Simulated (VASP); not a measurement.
**LaNb2F3: single point with PBE**

LaNb2F3:

```
La Nb F
1.0
     2.59301    1.49708    4.48473
    -2.59301    1.49708    4.48473
     0.00000   -2.99415    4.48473
La Nb F
1 2 3
Direct
  0.00000 0.00000 0.00000
  0.71060 0.71060 0.71060
  0.28940 0.28940 0.28940
  0.00000 0.50000 0.00000
  0.50000 0.00000 0.00000
  0.00000 0.00000 0.50000
```

The cell was generated, and may not be a known phase.

```json
{"Program": "VASP 6.6.1", "Task": "single point", "Functional": "PBE", "Potentials or basis": "VASP PAW PBE potentials, release 64 (La, Nb_sv, F)", "Cutoff": "520 eV", "k mesh": "12 × 12 × 12", "Occupations": "gaussian, width 0.1 eV", "Spin": "no spin polarisation", "Dipole correction": "no", "Further INCAR settings": "ALGO = Normal; EDIFF = 1e-06; NBANDS = 38"}
```

```
Pressure               : -0.2 GPa
Largest force          : 0.004 eV/Å
Band gap on the k mesh : zero (bands 29 and 30 overlap by 0.54 eV)
```

Forces in eV/Å, atoms in the order of the input:
```
La   0.000  0.000  0.000
Nb   0.000  0.000 -0.004
Nb   0.000  0.000  0.004
F    0.000  0.000  0.000
F    0.000  0.000  0.000
F    0.000  0.000  0.000
```

Levels at points of the mesh, in eV from the Fermi level:
```tsv
k point	band 25	band 26	band 27	band 28	band 29	band 30	band 31	band 32	band 33	band 34
(0.00, 0.00, 0.00)	-2.79	-1.26	-1.26	0.26	0.32	0.32	0.78	0.78	0.80	2.65
(0.50, 0.00, 0.00)	-1.80	-1.23	-0.51	-0.45	-0.22	0.34	0.57	1.19	1.35	1.68
(0.50, 0.50, 0.00)	-1.78	-0.85	-0.80	-0.78	-0.65	0.16	0.19	1.06	1.27	2.60
(0.50, 0.50, 0.50)	-1.89	-0.69	-0.64	-0.64	-0.22	-0.22	1.23	1.23	1.93	1.93
```

Wall time 26 min on 1 thread of Intel(R) Xeon(R) 6975P-C (Granite Rapids) (shared host), peak memory 0.8 GiB.

Caveat: spin-orbit coupling is left out, which moves the levels of the heavy elements.
